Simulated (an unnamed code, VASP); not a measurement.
## K in VASP and in the unnamed code

```
K
1.0
     4.72552    0.00000    0.00000
    -2.36276    4.09242    0.00000
     0.00000    0.00000   15.26511
K
4
Direct
  0.00000 0.00000 0.00000
  0.33333 0.66667 0.25000
  0.00000 0.00000 0.50000
  0.66667 0.33333 0.75000
```

Alike in both runs: functional PBE; k mesh 12 × 12 × 4; occupations gaussian, width 0.1 eV; no spin polarisation.

The unnamed code relaxed the structure, and its values are those at the end. VASP's run is a single point on that final structure, the one shown.

|  | VASP | unnamed code |
| --- | --- | --- |
| version | VASP 6.6.1 | unnamed code |
| potentials or method | VASP PAW PBE potentials, release 64 (K_sv) | scalar-relativistic, plane waves, PAW |
| plane-wave cutoff (eV) | 520 | 420 |
| valence electrons in the cell | 36 | 36 |

|  | VASP | unnamed code | unnamed code less VASP |
| --- | --- | --- | --- |
| gap on the k mesh at the Fermi level (eV) | none | none | - |
| pressure (GPa) | 0.0 | 0.0 | +0.01 |

A gap of «none» marks a metal or a gap that the smearing closes. With one functional, cell and mesh, what is left measures potentials, basis and numerics.

Time and hardware:

|  | VASP | unnamed code |
| --- | --- | --- |
| wall time | not given | 55 s |
| run on | 1 core | 1 thread |
| processor | AMD EPYC 9R45 (Zen 5) | Arm Neoverse V2 |
| launch command | `mpirun -np 1 vasp_std > vasp.out` | `dft run input.yaml --threads 1 --pin off --max-ram 2560MiB --backend cpu --events-out ev --progress --plain --runs-dir out` |

Each time is that of a single run on a shared host, so it is rough. The unnamed code's time covers its whole relaxation, of 4 steps. The unnamed code was a development build.
